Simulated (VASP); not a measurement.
A run of VASP 6.6.1 is set up as follows.

The input INCAR:

```
SYSTEM = SiGe
PREC = Accurate
ENCUT = 500
EDIFF = 1E-6
ISMEAR = 1
SIGMA = 0.2
LREAL = .FALSE.
LASPH = .TRUE.
NELM = 120
ALGO = Normal
ISIF = 2
LWAVE = .FALSE.
LCHARG = .FALSE.
GGA = PE
NBANDS = 26
GGA_COMPAT = .FALSE.
```

The input KPOINTS:

```
Automatic mesh
0
G
  6 6 4
  0 0 0
```

File POSCAR:

```
SiGe
1.0
    4.1812584869      0.0000000000      0.0000000000
   -2.0906292435      3.6210760695      0.0000000000
    0.0000000000      0.0000000000      5.5207042643
Ge Si
2 2
Direct
    0.3333333333      0.6666666667      0.2500000000
    0.6666666667      0.3333333333      0.7500000000
    0.6666666667      0.3333333333      0.2500000000
    0.3333333333      0.6666666667      0.7500000000
```

Potentials or basis: VASP PAW PBE potentials, release 64 (Ge_d, Si).

The run is started by

```console
$ cat potpaw_PBE.64/Ge_d/POTCAR potpaw_PBE.64/Si/POTCAR > POTCAR
$ mpirun -np 1 vasp_std > vasp.out
```

Problem. What does it give for the pressure?

Solution. 1.8 GPa.

Problem. Predict the band gap on the k mesh.

Solution. Zero (bands 18 and 19 overlap by 2.26 eV).

Stress tensor (GPa, compression positive):
```
2.26 0.00 0.00
0.00 2.26 0.00
0.00 0.00 0.98
```

Cost: the PBE single point behind this (4 atoms in its input) took 16 s on one MPI rank of Intel Xeon 6975P-C (Granite Rapids). The host was shared with other jobs.
